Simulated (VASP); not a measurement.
# InSe2 (P1) in VASP: a series of runs, part 2 of 3

VASP 6.6.1.

### 3 Single point, PBEsol

INCAR

```
SYSTEM = InSe2
ALGO = Normal
EDIFF = 1E-6
ENCUT = 520
GGA = PS
ISIF = 2
ISMEAR = 0
LASPH = .True.
LCHARG = .True.
LELF = .True.
LREAL = .False.
LVHAR = .True.
LWAVE = .False.
NBANDS = 34
NELM = 80
PREC = Accurate
SIGMA = 0.1
```

KPOINTS

```
k-points
0
Gamma
  8 8 4
  0 0 0
```

POSCAR

```
InSe2
1.0
    3.9270757533     -0.0518420432      0.0414956638
   -0.0518420432      3.8601552368      0.0138576913
    0.1025565645      0.0342492945      9.6935395270
In Se
2 4
Direct
    0.0207369997      0.5039957392      0.7064070105
    0.5041949102      0.0298992359      0.2829245330
   -0.0061395236      0.5209272203      0.3768776956
    0.4822992083      0.0548078754      0.6293459235
   -0.0215138425     -0.0364804405      0.0043115832
    0.4989402611      0.4646776662     -0.0147760375
```

Potentials or basis: VASP PAW PBE potentials, release 64 (In_d, Se).

Run with:

```bash
$ cat potpaw_PBE.64/In_d/POTCAR potpaw_PBE.64/Se/POTCAR > POTCAR
$ mpirun -np 1 vasp_std > vasp.out
```

OUTCAR:

```text
SYSTEM = InSe2
   EDIFF = 1E-6
   ENCUT = 520
   GGA = PS
   ISIF = 2
   ISMEAR = 0
   LASPH = .True.
   LREAL = .False.
   NELM = 80
   PREC = Accurate

 ion  position               nearest neighbor table
   1  0.021  0.504  0.706-   4 2.64   4 2.82   4 2.84   4 3.14   3 3.20   6 3.33   6 3.36   5 3.40

   2  0.504  0.030  0.283-   3 2.83   3 2.90   3 2.93   3 2.94   5 3.26   6 3.33   4 3.36
   3  0.994  0.521  0.377-   2 2.83   2 2.90   2 2.93   2 2.94   1 3.20
   4  0.482  0.055  0.629-   1 2.64   1 2.82   1 2.84   1 3.14   2 3.36
   5  0.978  0.964  0.004-   6 2.67   6 2.74   6 2.78   2 3.26   1 3.40
   6  0.499  0.465  0.985-   5 2.67   5 2.74   5 2.78   1 3.33   2 3.33   1 3.36

  LATTYP: Found a triclinic cell.
 ALAT       =     3.8605282132
 B/A-ratio  =     3.2211323283
 C/A-ratio  =     1.0173833521
 COS(alpha) =     0.0000624505
 COS(beta)  =     0.0265869203
 COS(gamma) =     0.6263410111

  Lattice vectors:

 A1 = (   0.0518420432,  -3.8601552368,  -0.0138576913)
 A2 = (   0.0011275219,  -7.7545597681,  -9.7212549096)
 A3 = (   3.9270757533,  -0.0518420432,   0.0414956638)

Analysis of symmetry for initial positions (statically):
=====================================================================
 Subroutine PRICEL returns:
 Original cell was already a primitive cell.

 Routine SETGRP: Setting up the symmetry group for a
 triclinic supercell.

 Subroutine GETGRP returns: Found  1 space group operations
 (whereof  1 operations were pure point group operations)
 out of a pool of  2 trial point group operations.

The static configuration has the point symmetry C_1 .

Analysis of symmetry for dynamics (positions and initial velocities):
=====================================================================
 Subroutine PRICEL returns:
 Original cell was already a primitive cell.

 Routine SETGRP: Setting up the symmetry group for a
 triclinic supercell.

 Subroutine GETGRP returns: Found  1 space group operations
 (whereof  1 operations were pure point group operations)
 out of a pool of  2 trial point group operations.

The dynamic configuration has the point symmetry C_1 .

 Subroutine INISYM returns: Found  1 space group operations
 (whereof  1 operations are pure point group operations),
 and found     1 'primitive' translations

----------------------------------------------------------------------------------------

                                     Primitive cell

  volume of cell :     146.9011

  direct lattice vectors                    reciprocal lattice vectors
     3.927075753 -0.051842043  0.041495664     0.254716292  0.003430568 -0.002706991
    -0.051842043  3.860155237  0.013857691     0.003430568  0.259106429 -0.000951772
     0.102556565  0.034249294  9.693539527    -0.001095282 -0.000385099  0.103174441

  length of vectors
     3.927637134  3.860528213  9.694142532     0.254753776  0.259130886  0.103180973

  position of ions in fractional coordinates (direct lattice)
     0.020737000  0.503995739  0.706407011
     0.504194910  0.029899236  0.282924533
     0.993860476  0.520927220  0.376877696
[... 37 lines left out ...]
 Found    132 irreducible k-points:

 Following reciprocal coordinates:
            Coordinates               Weight
  0.000000  0.000000  0.000000      1.000000
  0.125000 -0.000000  0.000000      2.000000
  0.250000 -0.000000  0.000000      2.000000
  0.375000 -0.000000  0.000000      2.000000
  0.500000 -0.000000  0.000000      1.000000
 -0.000000  0.125000  0.000000      2.000000
[... 16 lines left out ...]
  0.125000  0.375000  0.000000      2.000000
  0.250000  0.375000  0.000000      2.000000
 [... further k-points ...]
   k-points           NKPTS =    132   k-points in BZ     NKDIM =    132   number of bands    NBANDS=     34
   number of dos      NEDOS =    301   number of ions     NIONS =      6
   total plane-waves  NPLWV =  64800
   dimension x,y,z NGX =    30 NGY =   30 NGZ =   72
   dimension x,y,z NGXF=    60 NGYF=   60 NGZF=  144
   ions per type =               2   4
   NGX,Y,Z   is equivalent  to a cutoff of  12.70, 12.92, 12.35 a.u.
   NGXF,Y,Z  is equivalent  to a cutoff of  25.40, 25.84, 24.69 a.u.
 SYSTEM =  InSe2
   PREC   = accura    normal or accurate (medium, high low for compatibility)
   ISTART =      0    job   : 0-new  1-cont  2-samecut
   ICHARG =      2    charge: 1-file 2-atom 10-const
   ISPIN  =      1    spin polarized calculation?
   LNONCOLLINEAR =      F non collinear calculations
   LSORBIT =      F    spin-orbit coupling
   LASPH  =      T    aspherical Exc in radial PAW
   ENCUT  =  520.0 eV  38.22 Ry    6.18 a.u.   7.30  7.18 18.02*2*pi/ulx,y,z
   NELM   =     80;   NELMIN=  2; NELMDL= -5     # of ELM steps
   EDIFF  = 0.1E-05   stopping-criterion for ELM
   LREAL  =      F    real-space projection
   EDIFFG = 0.1E-04   stopping-criterion for IOM
   NSW    =      0    number of steps for IOM
   IBRION =     -1    ionic relax: 0-MD 1-quasi-New 2-CG
   NFREE  =      0    steps in history (QN), initial steepest desc. (CG)
   ISIF   =      2    stress and relaxation
   ISYM   =      2    0-nonsym 1-usesym 2-fastsym
   POTIM  = 0.5000    time-step for ionic-motion
   TEBEG  =    0.0;   TEEND  =   0.0 temperature during run
   PSTRESS=    0.0 pullay stress
   NELECT =      50.0000    total number of electrons
   NUPDOWN=      -1.0000    fix difference up-down
   EMIN   =  10.00;   EMAX   =-10.00  energy-range for DOS
   EFERMI =   0.00;   METHOD = LEGACY
   ISMEAR =     0;   SIGMA  =   0.10  broadening in eV -4-tet -1-fermi 0-gaus
   EFERMI_NEDOS =   21; number of points for ismear=-14 and -15
   IALGO  =     38    algorithm
   IMIX   =      4    mixing-type and parameters
     AMIX     =   0.40;   BMIX     =  1.00
     AMIX_MAG =   1.60;   BMIX_MAG =  1.00
  volume/ion in A,a.u.               =      24.48       165.22
  Fermi-wavevector in a.u.,A,eV,Ry     =   1.143027  2.160008 17.776160  1.306511
  Thomas-Fermi vector in A             =   2.279723
   LORBIT       =      0    0 simple, 1 ext, 2 COOP (PROOUT), +10 PAW based schemes
   GGA     = PS    functional components
   LHFCALC =     F    Hartree Fock is set to
   AEXX    =    0.0000 exact exchange contribution
   IVDW    =     0    specifies the selected vdW correction
   LEPSILON=     F    determine dielectric tensor
   LRPA    =     F    only Hartree local field effects (RPA)
 non-spin polarized calculation
 Gauss-broadening in eV      SIGMA  =   0.10
  energy-cutoff  :      520.00
  volume of cell :      146.90
 maximum number of plane-waves:      3979
 NGX is ok and might be reduce to    30
   NGX = 15   NGY = 15   NGZ = 37

 number of electron      49.9999996 magnetization

 Free energy of the ion-electron system (eV)
  ---------------------------------------------------
  ext. energy  EPLUGINS =         0.00000000
  ---------------------------------------------------
  free energy    TOTEN  =       -22.50659040 eV

  energy without entropy =      -22.50054430  energy(sigma->0) =      -22.50356735

 E-fermi :   4.7364     XC(G=0): -10.0162

 val. band max:        4.7154479802   @ k =   0.0000   0.1250   0.2500
 cond. band min:       4.7513131495   @ k =   0.2500   0.3750   0.5000
 fundamental gap:      0.0358651693
 Fermi energy:         4.7363838910

 k-point     1 :       0.0000    0.0000    0.0000
  band No.  band energies     occupation
      1     -10.3705      2.00000
      2      -9.6922      2.00000
      3      -9.5253      2.00000
      4      -9.5048      2.00000
      5      -9.4709      2.00000
      6      -9.4535      2.00000
[... 877 lines left out ...]
     33      10.1993      0.00000
     34      10.9607      0.00000

 [... further k-points ...]

------------------------ aborting loop because EDIFF is reached ----------------------------------------

  FORCE on cell =-STRESS in cart. coord.  units (eV):
  Direction    XX          YY          ZZ          XY          YZ          ZX
  --------------------------------------------------------------------------------------
  -------------------------------------------------------------------------------------
  Total       -4.0229817     -2.5947912     -2.2527675      0.4605736      0.3166394     -0.2285804
  in kB      -43.8766763    -28.3001073    -24.5698235      5.0232486      3.4534297     -2.4930138
  external PRESSURE =     -32.2488690 kB  Pullay stress =       0.0000000 kB

 VOLUME and BASIS-vectors are now :
 -----------------------------------------------------------------------------
  energy-cutoff  :      520.00
  volume of cell :      146.90
      direct lattice vectors                 reciprocal lattice vectors
     3.927075753 -0.051842043  0.041495664     0.254716292  0.003430568 -0.002706991
    -0.051842043  3.860155237  0.013857691     0.003430568  0.259106429 -0.000951772
     0.102556565  0.034249294  9.693539527    -0.001095282 -0.000385099  0.103174441

 POSITION                                       TOTAL-FORCE (eV/Angst)
 -----------------------------------------------------------------------------------
      0.12775      1.96862      6.85543        -0.303022      0.434268     -0.105247
      2.00748      0.09897      2.76388        -0.020305      0.003131      0.316466
      3.91461      1.97224      3.70174         0.043735      0.101411     -0.507605
      1.95573      0.20812      6.12136         0.351736     -0.535506      0.094042
      3.79308      3.66876      0.09575         0.312386      0.028990     -0.010855
      2.03633      1.80161      9.57745        -0.384529     -0.032293      0.213198
 -----------------------------------------------------------------------------------
    total drift:                               -0.000685      0.000237     -0.000313

  FREE ENERGIE OF THE ION-ELECTRON SYSTEM (eV)
  ---------------------------------------------------
  free  energy   TOTEN  =       -22.5065904005 eV

  energy  without entropy=      -22.5005443045  energy(sigma->0) =      -22.50356735
```

Run time: 5 min. Hardware: 1 thread of Intel Xeon 6975P-C (Granite Rapids), shared host; peak memory 0.62 GiB.

Results:

```yaml
Free_energy: -22.5066 eV
Pressure: -3.2 GPa
Largest_force: 0.648 eV/Å
Band_gap_on_the_k_mesh: zero (bands 25 and 26 overlap by 1.74 eV)
```

Forces in eV/Å, atoms in the order of the input:
```
In  -0.303  0.434 -0.105
In  -0.020  0.003  0.316
Se   0.044  0.101 -0.508
Se   0.352 -0.536  0.094
Se   0.312  0.029 -0.011
Se  -0.385 -0.032  0.213
```

Stress tensor (GPa, compression positive):
```
-4.39  0.50 -0.25
 0.50 -2.83  0.35
-0.25  0.35 -2.46
```

Levels at points of the mesh, in eV from the Fermi level:
```csv
k point,band 22,band 23,band 24,band 25,band 26,band 27,band 28,band 29
"(0.00, 0.00, 0.00)",-1.71,-1.41,-1.13,0.22,1.05,2.36,3.05,3.46
"(0.50, 0.00, 0.00)",-1.42,-1.06,-0.92,-0.77,-0.60,1.41,1.77,3.40
"(0.00, 0.50, 0.00)",-1.89,-1.28,-1.16,-0.95,-0.69,1.64,1.85,3.16
"(0.50, 0.50, 0.00)",-3.12,-1.52,-1.37,-0.96,-0.73,2.49,2.69,3.68
"(0.00, 0.00, 0.50)",-1.35,-1.17,-0.94,0.17,1.15,1.97,2.34,3.05
"(0.50, 0.00, 0.50)",-1.36,-0.83,-0.78,-0.62,-0.58,0.89,1.17,3.70
"(0.00, 0.50, 0.50)",-1.38,-1.06,-0.96,-0.87,-0.69,1.07,1.38,3.34
"(0.50, 0.50, 0.50)",-2.89,-1.95,-1.76,-1.22,-0.97,3.20,3.41,4.31
```

Caveat: the cell stands under tension; the PAW data sets were made with another functional, which shifts forces and pressure a little; spin-orbit coupling is left out, which moves the levels of the heavy elements.

[end of part 2 of 3]

The gap in the log of VASP goes by the Fermi energy; the results here count the filled bands.